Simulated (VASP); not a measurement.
# BP in VASP: single point with PBE+D3(BJ)

Aim: the single point of BP with PBE+D3(BJ).

All numbers are computed with VASP 6.6.1; they aren't measurements. Logs are shortened: lines on timing, memory, paths and dates and some standing lists are left out, and cuts for length are marked.

## Step 1: The cell of the first run

The cell holds a slab with vacuum, 2 atoms: a = 3.248 Å, b = 3.248 Å, c = 22.800 Å, α = 90.00°, β = 90.00°, γ = 120.00°.

## Step 2: Single point, PBE+D3(BJ)

The input, INCAR:

```
PREC = Accurate
ENCUT = 420
EDIFF = 1E-6
ISMEAR = 0
SIGMA = 0.04
LREAL = F
LASPH = T
NELM = 120
ALGO = Normal
ISIF = 2
LWAVE = F
LCHARG = F
LDIPOL = T
IDIPOL = 3
DIPOL = 0.5 0.5 0.332
GGA = PE
IVDW = 12
NBANDS = 11
GGA_COMPAT = F
NELMDL = -8
```

The input, KPOINTS:

```
regular mesh
0
Gamma
  12 12 1
```

The input, POSCAR:

```
BP
1.0
    3.2484659582      0.0000000000      0.0000000000
   -1.6242329791      2.8132540432      0.0000000000
    0.0000000000      0.0000000000     22.8000000000
B P
1 1
Direct
    0.3333333333      0.6666666667      0.3315641050
    0.6666666667      0.3333333333      0.3318866629
```

Potentials or basis: VASP PAW PBE potentials, release 64 (B, P).

The run is started by

```
$ cat potpaw_PBE.64/B/POTCAR potpaw_PBE.64/P/POTCAR > POTCAR
$ mpirun -np 1 vasp_std > vasp.out
```

OUTCAR:

```text
PREC = Accurate
   ENCUT = 420
   EDIFF = 1E-6
   ISMEAR = 0
   LREAL = F
   LASPH = T
   NELM = 120
   ISIF = 2
   GGA = PE
   IVDW = 12
   NELMDL = -8
 IVDW          = 12

 ion  position               nearest neighbor table
   1  0.333  0.667  0.332-   2 1.88   2 1.88   2 1.88
   2  0.667  0.333  0.332-   1 1.88   1 1.88   1 1.88

  LATTYP: Found a hexagonal cell.
 ALAT       =     3.2484659582
 C/A-ratio  =     7.0186975309

  Lattice vectors:

 A1 = (   3.2484659582,   0.0000000000,   0.0000000000)
 A2 = (  -1.6242329791,   2.8132540432,   0.0000000000)
 A3 = (   0.0000000000,   0.0000000000,  22.8000000000)

Analysis of symmetry for initial positions (statically):
=====================================================================
 Subroutine PRICEL returns:
 Original cell was already a primitive cell.

 Routine SETGRP: Setting up the symmetry group for a
 hexagonal supercell.

 Subroutine GETGRP returns: Found  6 space group operations
 (whereof  6 operations were pure point group operations)
 out of a pool of 24 trial point group operations.

The static configuration has the point symmetry C_3v.

Analysis of symmetry for dynamics (positions and initial velocities):
=====================================================================
 Subroutine PRICEL returns:
 Original cell was already a primitive cell.

 Routine SETGRP: Setting up the symmetry group for a
 hexagonal supercell.

 Subroutine GETGRP returns: Found  6 space group operations
 (whereof  6 operations were pure point group operations)
 out of a pool of 24 trial point group operations.

The dynamic configuration has the point symmetry C_3v.

 Subroutine INISYM returns: Found  6 space group operations
 (whereof  6 operations are pure point group operations),
 and found     1 'primitive' translations

----------------------------------------------------------------------------------------

                                     Primitive cell

  volume of cell :     208.3637

  direct lattice vectors                    reciprocal lattice vectors
     3.248465958  0.000000000  0.000000000     0.307837611  0.177730128  0.000000000
    -1.624232979  2.813254043  0.000000000     0.000000000  0.355460255  0.000000000
     0.000000000  0.000000000 22.800000000     0.000000000  0.000000000  0.043859649

  length of vectors
     3.248465958  3.248465958 22.800000000     0.355460255  0.355460255  0.043859649

  position of ions in fractional coordinates (direct lattice)
     0.333333333  0.666666667  0.331564105
     0.666666667  0.333333333  0.331886663

  ion indices of the primitive-cell ions
   primitive index   ion index
                 1           1
                 2           2

----------------------------------------------------------------------------------------

 KPOINTS: regular mesh

Automatic generation of k-mesh.
 Grid dimensions read from file:
 generate k-points for:   12   12    1

 Generating k-lattice:

  Cartesian coordinates                     Fractional coordinates (reciprocal lattice)
     0.025653134  0.014810844  0.000000000     0.083333333 -0.000000000  0.000000000
     0.000000000  0.029621688  0.000000000     0.000000000  0.083333333  0.000000000
     0.000000000  0.000000000  0.043859649     0.000000000  0.000000000  1.000000000

  Length of vectors
     0.029621688  0.029621688  0.043859649

  Shift w.r.t. Gamma in fractional coordinates (k-lattice)
     0.000000000  0.000000000  0.000000000

 Subroutine IBZKPT returns following result:
 ===========================================

 Found     19 irreducible k-points:

 Following reciprocal coordinates:
            Coordinates               Weight
  0.000000  0.000000  0.000000      1.000000
  0.083333 -0.000000  0.000000      6.000000
  0.166667 -0.000000  0.000000      6.000000
  0.250000 -0.000000  0.000000      6.000000
  0.333333 -0.000000  0.000000      6.000000
  0.416667 -0.000000  0.000000      6.000000
[... 11 lines left out ...]
  0.333333  0.250000  0.000000     12.000000
  0.333333  0.333333  0.000000      2.000000
   k-points           NKPTS =     19   k-points in BZ     NKDIM =     19   number of bands    NBANDS=     11
   number of dos      NEDOS =    301   number of ions     NIONS =      2
   total plane-waves  NPLWV =  92160
   dimension x,y,z NGX =    24 NGY =   24 NGZ =  160
   dimension x,y,z NGXF=    48 NGYF=   48 NGZF=  320
   ions per type =               1   1
   NGX,Y,Z   is equivalent  to a cutoff of  12.28, 12.28, 11.67 a.u.
   NGXF,Y,Z  is equivalent  to a cutoff of  24.56, 24.56, 23.33 a.u.
 SYSTEM =  unknown system
   PREC   = accura    normal or accurate (medium, high low for compatibility)
   ISTART =      0    job   : 0-new  1-cont  2-samecut
   ICHARG =      2    charge: 1-file 2-atom 10-const
   ISPIN  =      1    spin polarized calculation?
   LNONCOLLINEAR =      F non collinear calculations
   LSORBIT =      F    spin-orbit coupling
   LASPH  =      T    aspherical Exc in radial PAW
   ENCUT  =  420.0 eV  30.87 Ry    5.56 a.u.   5.43  5.43 38.10*2*pi/ulx,y,z
   NELM   =    120;   NELMIN=  2; NELMDL= -8     # of ELM steps
   EDIFF  = 0.1E-05   stopping-criterion for ELM
   LREAL  =      F    real-space projection
   EDIFFG = 0.1E-04   stopping-criterion for IOM
   NSW    =      0    number of steps for IOM
   IBRION =     -1    ionic relax: 0-MD 1-quasi-New 2-CG
   NFREE  =      0    steps in history (QN), initial steepest desc. (CG)
   ISIF   =      2    stress and relaxation
   ISYM   =      2    0-nonsym 1-usesym 2-fastsym
   POTIM  = 0.5000    time-step for ionic-motion
   TEBEG  =    0.0;   TEEND  =   0.0 temperature during run
   PSTRESS=    0.0 pullay stress
   NELECT =       8.0000    total number of electrons
   NUPDOWN=      -1.0000    fix difference up-down
   EMIN   =  10.00;   EMAX   =-10.00  energy-range for DOS
   EFERMI =   0.00;   METHOD = LEGACY
   ISMEAR =     0;   SIGMA  =   0.04  broadening in eV -4-tet -1-fermi 0-gaus
   EFERMI_NEDOS =   21; number of points for ismear=-14 and -15
   IALGO  =     38    algorithm
   IMIX   =      4    mixing-type and parameters
     AMIX     =   0.40;   BMIX     =  1.00
     AMIX_MAG =   1.60;   BMIX_MAG =  1.00
  volume/ion in A,a.u.               =     104.18       703.05
  Fermi-wavevector in a.u.,A,eV,Ry     =   0.552286  1.043669  4.150048  0.305020
  Thomas-Fermi vector in A             =   1.584659
   LORBIT       =      0    0 simple, 1 ext, 2 COOP (PROOUT), +10 PAW based schemes
   GGA     = PE    functional components
   LHFCALC =     F    Hartree Fock is set to
   AEXX    =    0.0000 exact exchange contribution
   IVDW    =    12    specifies the selected vdW correction
   LEPSILON=     F    determine dielectric tensor
   LRPA    =     F    only Hartree local field effects (RPA)
 non-spin polarized calculation
 Gauss-broadening in eV      SIGMA  =   0.04
  energy-cutoff  :      420.00
  volume of cell :      208.36
 maximum number of plane-waves:      4169
 NGX is ok and might be reduce to    24
   NGX = 11   NGY = 11   NGZ = 77

 number of electron       7.9999999 magnetization

 dipolmoment           0.000000      0.000000     -0.000111 electrons x Angstroem

 Free energy of the ion-electron system (eV)
  ---------------------------------------------------
  ext. energy  EPLUGINS =         0.00000000
  ---------------------------------------------------
  free energy    TOTEN  =       -12.15872188 eV

  energy without entropy =      -12.15872188  energy(sigma->0) =      -12.15872188

 E-fermi :  -3.5896     XC(G=0):  -1.8759

 val. band max:       -3.7934372425   @ k =   0.3333   0.3333   0.0000
 cond. band min:      -2.8537306295   @ k =   0.3333   0.3333   0.0000
 fundamental gap:      0.9397066130
 Fermi energy:        -3.5895833114

 k-point     1 :       0.0000    0.0000    0.0000
  band No.  band energies     occupation
      1     -17.2869      2.00000
      2      -7.7837      2.00000
      3      -5.4468      2.00000
      4      -5.4468      2.00000
      5       0.0427      0.00000
      6       0.7903      0.00000
      7       0.7903      0.00000
      8       1.1617      0.00000
      9       1.3833      0.00000
     10       1.5271      0.00000
     11       2.1646      0.00000

 k-point     2 :       0.0833   -0.0000    0.0000
  band No.  band energies     occupation
      1     -17.1841      2.00000
      2      -7.6724      2.00000
      3      -5.9829      2.00000
      4      -5.6441      2.00000
      5       0.1520      0.00000
      6       0.5907      0.00000
      7       1.2084      0.00000
      8       1.2907      0.00000
      9       1.5887      0.00000
     10       2.0016      0.00000
     11       2.2945      0.00000

 k-point     3 :       0.1667   -0.0000    0.0000
  band No.  band energies     occupation
      1     -16.8786      2.00000
      2      -7.3410      2.00000
      3      -7.2331      2.00000
      4      -6.1012      2.00000
      5       0.0851      0.00000
      6       0.6147      0.00000
      7       1.6750      0.00000
      8       1.9901      0.00000
      9       2.3226      0.00000
     10       2.6645      0.00000
     11       2.8397      0.00000
[... 197 lines left out ...]
 k-point    18 :       0.3333    0.2500    0.0000
  band No.  band energies     occupation
      1     -14.2231      2.00000
      2     -11.5333      2.00000
      3      -9.4884      2.00000
      4      -4.2546      2.00000
      5      -2.4250      0.00000
      6       2.5343      0.00000
      7       2.9781      0.00000
      8       4.1812      0.00000
      9       5.1618      0.00000
     10       6.0910      0.00000
     11       6.3216      0.00000

 k-point    19 :       0.3333    0.3333    0.0000
  band No.  band energies     occupation
      1     -13.9829      2.00000
      2     -11.6110      2.00000
      3      -9.8893      2.00000
      4      -3.7934      2.00000
      5      -2.8537      0.00000
      6       2.6375      0.00000
      7       3.3721      0.00000
      8       4.6168      0.00000
      9       5.5591      0.00000
     10       6.6815      0.00000
     11       6.7479      0.00000

------------------------ aborting loop because EDIFF is reached ----------------------------------------

 vacuum level on the upper side and lower side of the slab       (xc-potential included)        -0.010        -0.007

 Edisp (eV)   -0.25027

 E8    (eV) :    -0.0985

  FORCE on cell =-STRESS in cart. coord.  units (eV):
  Direction    XX          YY          ZZ          XY          YZ          ZX
  --------------------------------------------------------------------------------------
  -------------------------------------------------------------------------------------
  Total      -1.37327    -1.37327    -0.00474     0.00000     0.00000     0.00000
  in kB     -10.55953   -10.55953    -0.03643     0.00000     0.00000     0.00000
  external pressure =       -7.05 kB  Pullay stress =        0.00 kB

 VOLUME and BASIS-vectors are now :
 -----------------------------------------------------------------------------
  energy-cutoff  :      420.00
  volume of cell :      208.36
      direct lattice vectors                 reciprocal lattice vectors
     3.248465958  0.000000000  0.000000000     0.307837611  0.177730128  0.000000000
    -1.624232979  2.813254043  0.000000000     0.000000000  0.355460255  0.000000000
     0.000000000  0.000000000 22.800000000     0.000000000  0.000000000  0.043859649

 POSITION                                       TOTAL-FORCE (eV/Angst)
 -----------------------------------------------------------------------------------
     -0.00000      1.87550      7.55966        -0.000000     -0.000000      0.020490
      1.62423      0.93775      7.56702         0.000000      0.000000     -0.020490
 -----------------------------------------------------------------------------------
    total drift:                                0.000000      0.000000      0.000149

  FREE ENERGIE OF THE ION-ELECTRON SYSTEM (eV)
  ---------------------------------------------------
  free  energy   TOTEN  =       -12.4089916897 eV

  energy  without entropy=      -12.4089916897  energy(sigma->0) =      -12.40899169

 vacuum level on the upper side and lower side of the slab         1.376         1.378
```

Run time: 23 s. Hardware: 1 thread of Intel Xeon 6975P-C (Granite Rapids), shared host; peak memory 0.28 GiB.

Results:

```
Free energy                : -12.4090 eV
Largest force              : 0.020 eV/Å
Band gap on the k mesh     : 0.94 eV
Dispersion energy per atom : -0.125 eV
```

Forces in eV/Å, atoms in the order of the input:
```
B    0.000  0.000  0.020
P    0.000  0.000 -0.020
```
